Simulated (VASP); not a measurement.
Wanted: the native input for a VASP 6.6.1 run.

- Task: single point
- Functional: PBE
- Potentials or basis: VASP PAW PBE potentials, release 64 (Sb)
- Cutoff: 520 eV
- k mesh: 12 × 12 × 6
- Occupations: gaussian, width 0.1 eV
- Spin: no spin polarisation
- Dipole correction: no
- k mesh for the DOS: 18 × 18 × 9
- Occupations for the DOS: tetrahedron
- Further INCAR settings: ALGO = Normal; EDIFF = 1e-07; NBANDS = 18

The system is Sb.

```
Sb
1.0
     4.25244    0.00000    0.00000
    -2.12622    3.68272    0.00000
     0.00000    0.00000    9.70577
Sb
4
Direct
  0.00000 0.00000 0.78921
  0.00000 0.00000 0.21079
  0.33333 0.66667 0.62699
  0.66667 0.33333 0.37301
```

One way to write it, as run:

POSCAR

```
Sb
1.0
    4.2524400684     -0.0000000289      0.0000000000
   -2.1262200092      3.6827211418      0.0000000000
    0.0000000000      0.0000000000      9.7057662000
Sb
4
Direct
    0.0000000000      0.0000000000      0.7892080000
    0.0000000000      0.0000000000      0.2107920000
    0.3333333333      0.6666666667      0.6269890000
    0.6666666667      0.3333333333      0.3730110000
```

INCAR.step1

```
PREC = Accurate
ENCUT = 520
EDIFF = 1E-7
ISMEAR = 0
SIGMA = 0.1
LREAL = False
LASPH = True
NELM = 60
ALGO = Normal
ISIF = 2
LWAVE = False
LCHARG = True
GGA = PE
NBANDS = 18
```

KPOINTS.step1

```
Automatic mesh
0
Gamma
  12 12 6
```

INCAR.step2

```
PREC = Accurate
ENCUT = 520
EDIFF = 1E-7
ISMEAR = -5
SIGMA = 0.1
LREAL = False
LASPH = True
NELM = 60
ALGO = Normal
ISIF = 2
LWAVE = False
LCHARG = False
GGA = PE
LORBIT = 11
NBANDS = 18
NEDOS = 1001
ICHARG = 11
```

KPOINTS.step2

```
Automatic mesh
0
Gamma
  18 18 9
```

Potentials or basis: VASP PAW PBE potentials, release 64 (Sb).

Run with:

```bash
$ cat potpaw_PBE.64/Sb/POTCAR > POTCAR
$ cp INCAR.step1 INCAR
$ cp KPOINTS.step1 KPOINTS
$ mpirun -np 1 vasp_std > vasp.out
$ cp INCAR.step2 INCAR
$ cp KPOINTS.step2 KPOINTS
$ mpirun -np 1 vasp_std > vasp.out
```

It gave:

```
Valence electrons inside the program's atomic spheres : Sb 2.39, 2.38 (each value once)
```

It took 6.5 min on 1 thread of Intel(R) Xeon(R) Platinum 8559C (Emerald Rapids), with other jobs on the host, peak memory 0.69 GiB.
